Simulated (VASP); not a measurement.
# Sn4Se5 in VASP: a series of runs

Runs on Sn4Se5. Level: PBE. Tasks: single point.

Program: VASP 6.6.1. These are calculated values, not measurements. Logs are shortened: lines on timing, memory, paths and dates and some standing lists are left out, and cuts for length are marked.

**1. The cell of the first run**

The cell holds a slab with vacuum, 9 atoms: a = 4.286 Å, b = 4.286 Å, c = 28.999 Å, α = 90.00°, β = 90.00°, γ = 120.00°.

**2. Single point, PBE**

INCAR reads:

```
  PREC = Accurate
  ENCUT = 520
  EDIFF = 1E-6
  ISMEAR = 0
  SIGMA = 0.05
  LREAL = False
  LASPH = True
  NELM = 60
  ALGO = Normal
  ISIF = 2
  LWAVE = False
  LCHARG = False
  LDIPOL = True
  IDIPOL = 3
  DIPOL = 0.5 0.5 0.500
  GGA = PE
  NBANDS = 53
  EFIELD = -0.1
```

KPOINTS reads:

```
regular mesh
0
Gamma
  9 9 1
```

POSCAR reads:

```
Sn4Se5
1.0
    4.2862138071      0.0000000000      0.0000000000
   -2.1431069035      3.7119700430      0.0000000000
    0.0000000000      0.0000000000     28.9987156744
Se Sn
5 4
Direct
    0.3333333333      0.6666666667      0.2586321437
    0.0000000000      0.0000000000      0.3793160719
    0.6666666667      0.3333333333      0.5000000000
    0.3333333333      0.6666666667      0.6206839281
    0.0000000000      0.0000000000      0.7413678563
    0.6666666667      0.3333333333      0.3189741078
    0.3333333333      0.6666666667      0.4396580359
    0.0000000000      0.0000000000      0.5603419641
    0.6666666667      0.3333333333      0.6810258922
```

Potentials or basis: VASP PAW PBE potentials, release 64 (Se, Sn_d).

On the command line:

```sh
$ cat potpaw_PBE.64/Se/POTCAR potpaw_PBE.64/Sn_d/POTCAR > POTCAR
$ mpirun -np 1 vasp_std > vasp.out
```

OUTCAR:

```text
PREC = Accurate
   ENCUT = 520
   EDIFF = 1E-6
   ISMEAR = 0
   LREAL = False
   LASPH = True
   NELM = 60
   ISIF = 2
   GGA = PE

 ion  position               nearest neighbor table
   1  0.333  0.667  0.259-   6 3.03   6 3.03   6 3.03
   2  0.000  0.000  0.379-   7 3.03   7 3.03   7 3.03   6 3.03   6 3.03   6 3.03
   3  0.667  0.333  0.500-   8 3.03   7 3.03   7 3.03   8 3.03   8 3.03   7 3.03
   4  0.333  0.667  0.621-   8 3.03   8 3.03   8 3.03   9 3.03   9 3.03   9 3.03
   5  0.000  0.000  0.741-   9 3.03   9 3.03   9 3.03
   6  0.667  0.333  0.319-   2 3.03   1 3.03   1 3.03   2 3.03   2 3.03   1 3.03
   7  0.333  0.667  0.440-   2 3.03   2 3.03   2 3.03   3 3.03   3 3.03   3 3.03
   8  0.000  0.000  0.560-   4 3.03   4 3.03   4 3.03   3 3.03   3 3.03   3 3.03
   9  0.667  0.333  0.681-   5 3.03   4 3.03   4 3.03   5 3.03   5 3.03   4 3.03

  LATTYP: Found a hexagonal cell.
 ALAT       =     4.2862138071
 C/A-ratio  =     6.7655784288

  Lattice vectors:

 A1 = (   4.2862138071,   0.0000000000,   0.0000000000)
 A2 = (  -2.1431069035,   3.7119700430,   0.0000000000)
 A3 = (   0.0000000000,   0.0000000000,  28.9987156744)

Analysis of symmetry for initial positions (statically):
=====================================================================
 Subroutine PRICEL returns:
 Original cell was already a primitive cell.

 Routine SETGRP: Setting up the symmetry group for a
 hexagonal supercell.

 Subroutine GETGRP returns: Found 12 space group operations
 (whereof  6 operations were pure point group operations)
 out of a pool of 24 trial point group operations.

The static configuration has the point symmetry C_3v.
 The point group associated with its full space group is D_3d.

Analysis of symmetry for dynamics (positions and initial velocities):
=====================================================================
 An external electric field (EFIELD) may reduce the allowed symmetry operations
 Subroutine PRICEL returns:
 Original cell was already a primitive cell.

 Routine SETGRP: Setting up the symmetry group for a
 hexagonal supercell.

 Subroutine GETGRP returns: Found  6 space group operations
 (whereof  6 operations were pure point group operations)
 out of a pool of 24 trial point group operations.

The dynamic configuration has the point symmetry C_3v.

 Subroutine INISYM returns: Found  6 space group operations
 (whereof  6 operations are pure point group operations),
 and found     1 'primitive' translations

----------------------------------------------------------------------------------------

                                     Primitive cell

  volume of cell :     461.3782

  direct lattice vectors                    reciprocal lattice vectors
     4.286213807  0.000000000  0.000000000     0.233306140  0.134699363  0.000000000
    -2.143106904  3.711970043  0.000000000     0.000000000  0.269398726  0.000000000
     0.000000000  0.000000000 28.998715674     0.000000000  0.000000000  0.034484286

  length of vectors
     4.286213807  4.286213807 28.998715674     0.269398726  0.269398726  0.034484286

  position of ions in fractional coordinates (direct lattice)
     0.333333333  0.666666667  0.258632144
     0.000000000  0.000000000  0.379316072
     0.666666667  0.333333333  0.500000000
     0.333333333  0.666666667  0.620683928
     0.000000000  0.000000000  0.741367856
     0.666666667  0.333333333  0.318974108
     0.333333333  0.666666667  0.439658036
     0.000000000  0.000000000  0.560341964
     0.666666667  0.333333333  0.681025892

  ion indices of the primitive-cell ions
   primitive index   ion index
                 1           1
                 2           2
                 3           3
                 4           4
                 5           5
                 6           6
                 7           7
                 8           8
                 9           9

----------------------------------------------------------------------------------------

 KPOINTS: regular mesh

Automatic generation of k-mesh.
 Grid dimensions read from file:
 generate k-points for:    9    9    1

 Generating k-lattice:

  Cartesian coordinates                     Fractional coordinates (reciprocal lattice)
     0.025922904  0.014966596  0.000000000     0.111111111  0.000000000  0.000000000
     0.000000000  0.029933192  0.000000000     0.000000000  0.111111111  0.000000000
     0.000000000  0.000000000  0.034484286     0.000000000  0.000000000  1.000000000

  Length of vectors
     0.029933192  0.029933192  0.034484286

  Shift w.r.t. Gamma in fractional coordinates (k-lattice)
     0.000000000  0.000000000  0.000000000

 Subroutine IBZKPT returns following result:
 ===========================================

 Found     12 irreducible k-points:

 Following reciprocal coordinates:
            Coordinates               Weight
  0.000000  0.000000  0.000000      1.000000
  0.111111  0.000000  0.000000      6.000000
  0.222222  0.000000  0.000000      6.000000
  0.333333  0.000000  0.000000      6.000000
  0.444444  0.000000  0.000000      6.000000
  0.111111  0.111111  0.000000      6.000000
  0.222222  0.111111  0.000000     12.000000
  0.333333  0.111111  0.000000     12.000000
  0.444444  0.111111  0.000000      6.000000
  0.222222  0.222222  0.000000      6.000000
  0.333333  0.222222  0.000000     12.000000
  0.333333  0.333333  0.000000      2.000000
   k-points           NKPTS =     12   k-points in BZ     NKDIM =     12   number of bands    NBANDS=     53
   number of dos      NEDOS =    301   number of ions     NIONS =      9
   total plane-waves  NPLWV = 221184
   dimension x,y,z NGX =    32 NGY =   32 NGZ =  216
   dimension x,y,z NGXF=    64 NGYF=   64 NGZF=  432
   ions per type =               5   4
   NGX,Y,Z   is equivalent  to a cutoff of  12.41, 12.41, 12.38 a.u.
   NGXF,Y,Z  is equivalent  to a cutoff of  24.82, 24.82, 24.77 a.u.
 SYSTEM =  unknown system
   PREC   = accura    normal or accurate (medium, high low for compatibility)
   ISTART =      0    job   : 0-new  1-cont  2-samecut
   ICHARG =      2    charge: 1-file 2-atom 10-const
   ISPIN  =      1    spin polarized calculation?
   LNONCOLLINEAR =      F non collinear calculations
   LSORBIT =      F    spin-orbit coupling
   LASPH  =      T    aspherical Exc in radial PAW
   ENCUT  =  520.0 eV  38.22 Ry    6.18 a.u.   7.97  7.97 53.92*2*pi/ulx,y,z
   NELM   =     60;   NELMIN=  2; NELMDL= -5     # of ELM steps
   EDIFF  = 0.1E-05   stopping-criterion for ELM
   LREAL  =      F    real-space projection
   EDIFFG = 0.1E-04   stopping-criterion for IOM
   NSW    =      0    number of steps for IOM
   IBRION =     -1    ionic relax: 0-MD 1-quasi-New 2-CG
   NFREE  =      0    steps in history (QN), initial steepest desc. (CG)
   ISIF   =      2    stress and relaxation
   ISYM   =      2    0-nonsym 1-usesym 2-fastsym
   POTIM  = 0.5000    time-step for ionic-motion
   TEBEG  =    0.0;   TEEND  =   0.0 temperature during run
   PSTRESS=    0.0 pullay stress
   NELECT =      86.0000    total number of electrons
   NUPDOWN=      -1.0000    fix difference up-down
   EMIN   =  10.00;   EMAX   =-10.00  energy-range for DOS
   EFERMI =   0.00;   METHOD = LEGACY
   ISMEAR =     0;   SIGMA  =   0.05  broadening in eV -4-tet -1-fermi 0-gaus
   EFERMI_NEDOS =   21; number of points for ismear=-14 and -15
   IALGO  =     38    algorithm
   IMIX   =      4    mixing-type and parameters
     AMIX     =   0.40;   BMIX     =  1.00
     AMIX_MAG =   1.60;   BMIX_MAG =  1.00
  volume/ion in A,a.u.               =      51.26       345.95
  Fermi-wavevector in a.u.,A,eV,Ry     =   0.935166  1.767207 11.898773  0.874535
  Thomas-Fermi vector in A             =   2.062045
   LORBIT       =      0    0 simple, 1 ext, 2 COOP (PROOUT), +10 PAW based schemes
   GGA     = PE    functional components
   LHFCALC =     F    Hartree Fock is set to
   AEXX    =    0.0000 exact exchange contribution
   IVDW    =     0    specifies the selected vdW correction
   LEPSILON=     F    determine dielectric tensor
   LRPA    =     F    only Hartree local field effects (RPA)
 non-spin polarized calculation
 Gauss-broadening in eV      SIGMA  =   0.05
  energy-cutoff  :      520.00
  volume of cell :      461.38
 maximum number of plane-waves:     12492
 NGX is ok and might be reduce to    32

 number of electron      86.0000016 magnetization

 dipolmoment           0.000000      0.000000     -0.141108 electrons x Angstroem

 Free energy of the ion-electron system (eV)
  ---------------------------------------------------
  ext. energy  EPLUGINS =         0.00000000
  ---------------------------------------------------
  free energy    TOTEN  =       -35.42045401 eV

  energy without entropy =      -35.41270399  energy(sigma->0) =      -35.41657900

 E-fermi :  -0.2017     XC(G=0):  -5.6239

 val. band max:       -0.2147096400   @ k =   0.3333   0.3333   0.0000
 cond. band min:      -0.1722162890   @ k =   0.1111   0.0000   0.0000
 fundamental gap:      0.0424933510
 Fermi energy:        -0.2017175571

 k-point     1 :       0.0000    0.0000    0.0000
  band No.  band energies     occupation
      1     -21.7904      2.00000
      2     -21.7904      2.00000
      3     -21.7873      2.00000
      4     -21.7873      2.00000
      5     -21.7787      2.00000
      6     -21.7775      2.00000
[... 45 lines left out ...]
     52       3.2651      0.00000
     53       3.2651      0.00000

 k-point     2 :       0.1111    0.0000    0.0000
  band No.  band energies     occupation
      1     -21.7912      2.00000
      2     -21.7888      2.00000
      3     -21.7877      2.00000
      4     -21.7858      2.00000
      5     -21.7791      2.00000
      6     -21.7780      2.00000
[... 45 lines left out ...]
     52       3.3655      0.00000
     53       3.3697      0.00000

 k-point     3 :       0.2222    0.0000    0.0000
  band No.  band energies     occupation
      1     -21.7939      2.00000
      2     -21.7890      2.00000
      3     -21.7851      2.00000
      4     -21.7820      2.00000
      5     -21.7820      2.00000
      6     -21.7789      2.00000
[... 45 lines left out ...]
     52       3.6122      0.00000
     53       3.6677      0.00000
[... 393 lines left out ...]
 k-point    11 :       0.3333    0.2222    0.0000
  band No.  band energies     occupation
      1     -21.7962      2.00000
      2     -21.7890      2.00000
      3     -21.7855      2.00000
      4     -21.7830      2.00000
      5     -21.7809      2.00000
      6     -21.7794      2.00000
[... 45 lines left out ...]
     52       4.1231      0.00000
     53       4.3058      0.00000

 k-point    12 :       0.3333    0.3333    0.0000
  band No.  band energies     occupation
      1     -21.7941      2.00000
      2     -21.7884      2.00000
      3     -21.7864      2.00000
      4     -21.7821      2.00000
      5     -21.7803      2.00000
      6     -21.7802      2.00000
[... 45 lines left out ...]
     52       4.0919      0.00000
     53       4.1960      0.00000

------------------------ aborting loop because EDIFF is reached ----------------------------------------

 vacuum level on the upper side and lower side of the slab       (xc-potential included)         0.500        -0.781

  FORCE on cell =-STRESS in cart. coord.  units (eV):
  Direction    XX          YY          ZZ          XY          YZ          ZX
  --------------------------------------------------------------------------------------
  -------------------------------------------------------------------------------------
  Total       -6.3046053     -6.3046053     -5.8874074     -0.0000000      0.0000000      0.0000000
  in kB      -21.8933102    -21.8933102    -20.4445527     -0.0000000      0.0000000      0.0000000
  external PRESSURE =     -21.4103910 kB  Pullay stress =       0.0000000 kB

 VOLUME and BASIS-vectors are now :
 -----------------------------------------------------------------------------
  energy-cutoff  :      520.00
  volume of cell :      461.38
      direct lattice vectors                 reciprocal lattice vectors
     4.286213807  0.000000000  0.000000000     0.233306140  0.134699363  0.000000000
    -2.143106904  3.711970043  0.000000000     0.000000000  0.269398726  0.000000000
     0.000000000  0.000000000 28.998715674     0.000000000  0.000000000  0.034484286

 POSITION                                       TOTAL-FORCE (eV/Angst)
 -----------------------------------------------------------------------------------
     -0.00000      2.47465      7.50000        -0.000000      0.000000      1.610867
      0.00000      0.00000     10.99968         0.000000     -0.000000      0.555580
      2.14311      1.23732     14.49936         0.000000     -0.000000      0.004113
     -0.00000      2.47465     17.99904        -0.000000     -0.000000     -0.552561
      0.00000      0.00000     21.49872        -0.000000     -0.000000     -1.632613
      2.14311      1.23732      9.24984        -0.000000      0.000000     -1.884679
     -0.00000      2.47465     12.74952        -0.000000      0.000000     -0.243866
      0.00000      0.00000     16.24920         0.000000     -0.000000      0.237917
      2.14311      1.23732     19.74888         0.000000     -0.000000      1.905241
 -----------------------------------------------------------------------------------
    total drift:                                0.000000      0.000000      0.000316

  FREE ENERGIE OF THE ION-ELECTRON SYSTEM (eV)
  ---------------------------------------------------
  free  energy   TOTEN  =       -35.4204540087 eV

  energy  without entropy=      -35.4127039855  energy(sigma->0) =      -35.41657900

 vacuum level on the upper side and lower side of the slab         6.283         5.027
```

It took 21 min on 1 thread of Intel Xeon 8259CL, shared host; peak memory 0.63 GiB.

What came out:

```
Free energy            : -35.4205 eV
Largest force          : 1.905 eV/Å
Band gap on the k mesh : zero (bands 43 and 44 overlap by 0.08 eV)
```

Forces on the atoms (eV/Å):
```
Se   0.000  0.000  1.611
Se   0.000  0.000  0.556
Se   0.000  0.000  0.004
Se   0.000  0.000 -0.553
Se   0.000  0.000 -1.633
Sn   0.000  0.000 -1.885
Sn   0.000  0.000 -0.244
Sn   0.000  0.000  0.238
Sn   0.000  0.000  1.905
```

Caveat: spin-orbit coupling is left out, which moves the levels of the heavy elements.

**3. Single point, PBE**

INCAR reads:

```
PREC = Accurate
ENCUT = 520
EDIFF = 1E-7
ISMEAR = 1
SIGMA = 0.2
LREAL = F
LASPH = T
NELM = 80
ALGO = Normal
ISIF = 2
LWAVE = F
LCHARG = F
LDIPOL = T
IDIPOL = 3
DIPOL = 0.5 0.5 0.500
GGA = PE
NBANDS = 53
```

KPOINTS is that of step 2.

POSCAR is that of step 2.

Potentials or basis: VASP PAW PBE potentials, release 64 (Se, Sn_d).

On the command line:

```sh
$ cat potpaw_PBE.64/Se/POTCAR potpaw_PBE.64/Sn_d/POTCAR > POTCAR
$ mpirun -np 1 vasp_std > vasp.out
```

Run time: 18 min. Hardware: 1 thread of Intel Xeon 8259CL, shared host; peak memory 0.62 GiB.

It converged, with:

* Free energy: -35.4095 eV
* Largest force: 1.875 eV/Å
* Band gap on the k mesh: zero (bands 43 and 44 overlap by 0.09 eV)

Forces on the atoms (eV/Å):
```
Se   0.000  0.000  1.622
Se   0.000  0.000  0.539
Se   0.000  0.000  0.000
Se   0.000  0.000 -0.539
Se   0.000  0.000 -1.622
Sn   0.000  0.000 -1.875
Sn   0.000  0.000 -0.240
Sn   0.000  0.000  0.240
Sn   0.000  0.000  1.875
```

Levels at points of the mesh, in eV from the Fermi level:
```csv
k point,band 40,band 41,band 42,band 43,band 44,band 45,band 46,band 47
"(0.00, 0.00, 0.00)",-0.46,-0.46,-0.46,-0.23,0.48,0.87,1.64,1.64
```

Caveat: spin-orbit coupling is left out, which moves the levels of the heavy elements.

The gap in the log of VASP goes by the Fermi energy; the results here count the filled bands.